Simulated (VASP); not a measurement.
Runs of VASP 6.6.1 on AlN. The structure is that of space group I4/mmm (No. 139), or close to it. The cells are those of the table. 

```csv
cell,smearing,gap on the mesh (eV),pressure (GPa)
"a = 2.842, b = 2.842, c = 2.958 Å, angles 58.6, 58.6, 62.7°, 2 atoms",gaussian 0.05 eV,3.83,-1.3
"a = 3.204, b = 3.204, c = 2.514 Å, angles 66.9, 66.9, 46.2°, 2 atoms",gaussian 0.05 eV,3.35,61.9
"a = 2.991, b = 2.991, c = 2.708 Å, angles 63.1, 63.1, 53.8°, 2 atoms",gaussian 0.05 eV,3.86,9.6
"a = 2.803, b = 2.803, c = 3.126 Å, angles 56.1, 56.1, 67.8°, 2 atoms",tetrahedron,3.29,29.8
"a = 2.801, b = 2.801, c = 3.322 Å, angles 53.6, 53.6, 72.7°, 2 atoms",gaussian 0.05 eV,(c),114.8
"a = 2.797, b = 2.797, c = 3.230 Å, angles 54.7, 54.7, 70.5°, 2 atoms",gaussian 0.05 eV,(a),(b)
"a = 2.803, b = 2.803, c = 3.126 Å, angles 56.1, 56.1, 67.8°, 2 atoms",gaussian 0.05 eV,3.29,29.8
"a = 2.991, b = 2.991, c = 2.708 Å, angles 63.1, 63.1, 53.8°, 2 atoms",fermi-dirac 0.05 eV,3.86,9.6
```

Alike in all rows: task single point; level PBEsol; potentials or basis VASP PAW PBE potentials, release 64 (Al, N); no spin polarisation; k mesh 10 × 10 × 10; cutoff (eV) 600.

Task: Estimate the missing entries.

Result: (a) 2.87; (b) 67.9; (c) 2.71.

Caveats: the PAW data sets were made with another functional, which shifts forces and pressure a little; the stress differs along the axes, from -18 to 23 GPa (at least some runs); the stress differs along the axes, from -10 to 109 GPa (at least some runs); the stress differs along the axes, from -10 to 16 GPa (at least some runs); the stress differs along the axes, from -12 to 99 GPa (at least some runs); the stress differs along the axes, from -2 to 348 GPa (at least some runs); the stress differs along the axes, from -6 to 216 GPa (at least some runs).

A k mesh can miss the band edges.

Cost: 8 timed runs behind this (PBEsol single point; inputs of 2 atoms) took 8.4 to 16 s of wall time each (median 10 s), on one MPI rank of Intel Xeon Platinum 8488C (Sapphire Rapids). Launch command: `mpirun -np 1 vasp_std > vasp.out`. The hosts were shared with other jobs, which can slow a run.
